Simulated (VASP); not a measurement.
# Ta2C: single point with r2SCAN

Ta2C:

```
Ta C
1.0
     3.20347    0.00000    0.00000
    -1.60173    2.77429    0.00000
     0.00000    0.00000    4.86389
Ta C
2 1
Cartesian
  0.0000 1.8495 1.2242
  1.6017 0.9248 3.6396
  0.0000 0.0000 0.0000
```

This cell differs from its parent crystal: biaxial strain in the a-b plane: +3.0 %, then relaxed in part.

- Program: VASP 6.6.1
- Task: single point
- Functional: r2SCAN
- Potentials or basis: VASP PAW PBE potentials, release 64 (Ta_pv, C)
- Cutoff: 520 eV
- k mesh: 18 × 18 × 10
- Occupations: gaussian, width 0.1 eV
- Spin: no spin polarisation

- Pressure: -9.6 GPa
- Largest force: 0.046 eV/Å
- Band gap on the k mesh: zero (bands 13 and 14 overlap by 0.91 eV)

Forces on the atoms (eV/Å):
```
Ta   0.000  0.000  0.046
Ta   0.000  0.000 -0.046
C    0.000  0.000  0.000
```

Stress tensor (GPa, compression positive):
```
-14.73   0.00   0.00
  0.00 -14.73   0.00
  0.00   0.00   0.66
```

Levels at points of the mesh, in eV from the Fermi level:
| k point | band 9 | band 10 | band 11 | band 12 | band 13 | band 14 | band 15 | band 16 | band 17 | band 18 |
| --- | --- | --- | --- | --- | --- | --- | --- | --- | --- | --- |
| (0.00, 0.00, 0.00) | -3.93 | -3.93 | -3.27 | 0.49 | 0.56 | 0.56 | 0.83 | 0.83 | 2.43 | 2.43 |
| (0.50, 0.00, 0.00) | -4.27 | -4.25 | -3.60 | -2.14 | -0.50 | 3.04 | 3.90 | 4.39 | 4.69 | 4.97 |
| (0.00, 0.00, 0.50) | -4.21 | -4.21 | -1.55 | -1.41 | -0.35 | -0.35 | 2.87 | 2.87 | 3.62 | 3.62 |
| (0.50, 0.00, 0.50) | -4.54 | -3.84 | -2.34 | -1.53 | -1.24 | 1.34 | 1.87 | 3.90 | 4.47 | 4.48 |

Run time: 7.3 min on 1 thread of Intel(R) Xeon(R) Platinum 8488C (Sapphire Rapids), on a shared host, peak memory 0.36 GiB.

Caveat: the cell differs from its parent crystal (biaxial strain in the a-b plane: +3.0 %, then relaxed in part); the stress differs along the axes, from -15 to 1 GPa; the PAW data sets were made with another functional, which shifts forces and pressure a little; spin-orbit coupling is left out, which moves the levels of the heavy elements.
